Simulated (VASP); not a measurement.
Input of a VASP 6.6.1 run:

Contents of INCAR:

```
SYSTEM = Hf2N
PREC = Accurate
ENCUT = 600
EDIFF = 1E-6
ISMEAR = -1
SIGMA = 0.15
LREAL = .False.
LASPH = .True.
NELM = 120
ALGO = Normal
ISIF = 2
LWAVE = .False.
LCHARG = .False.
GGA = PE
NBANDS = 20
GGA_COMPAT = .False.
```

File KPOINTS:

```
Automatic mesh
0
Gamma
  2 2 2
  0.5 0.5 0.5
```

File POSCAR:

```
Hf2N
1.0
   -2.7101059200      0.1626946800      2.7208374100
    0.0827975400      2.9625908900      2.9663296200
   -2.8808392800      2.8878320300     -0.0080386800
N Hf
1 2
Direct
    0.7678840000      0.4226030000      0.4878980000
    1.0235010000      0.7833040000      0.7047850000
    1.4731850000      1.2378030000      1.1878930000
```

Potentials or basis: VASP PAW PBE potentials, release 64 (N, Hf_pv).

Command:

```bash
$ cat potpaw_PBE.64/N/POTCAR potpaw_PBE.64/Hf_pv/POTCAR > POTCAR
$ mpirun -np 1 vasp_std > vasp.out
```

**Question.** Estimate the band gap on the k mesh.

**Answer.** Zero (an odd number of electrons rules out a gap without spin polarisation).

**Question.** Predict the largest force.

**Answer.** 4.613 eV/Å.

**Question.** Estimate the pressure.

**Answer.** 10.7 GPa.

Forces in eV/Å, atoms in the order of the input:
```
N   -0.067  0.612 -0.067
Hf   1.499 -2.651 -3.464
Hf  -1.433  2.039  3.532
```

Caveat: the k points lie up to 1.03 Å⁻¹ apart, too coarse for converged energies and pressures of a metal; spin-orbit coupling is left out, which moves the levels of the heavy elements; forces of over 1 eV/Å act on the atoms, so gaps and moduli don't describe the material at rest.

Run time: the PBE single point behind this (3 atoms in its input) took 10 s on one MPI rank of Intel Xeon (Emerald Rapids). The host was shared, so the time is rough.
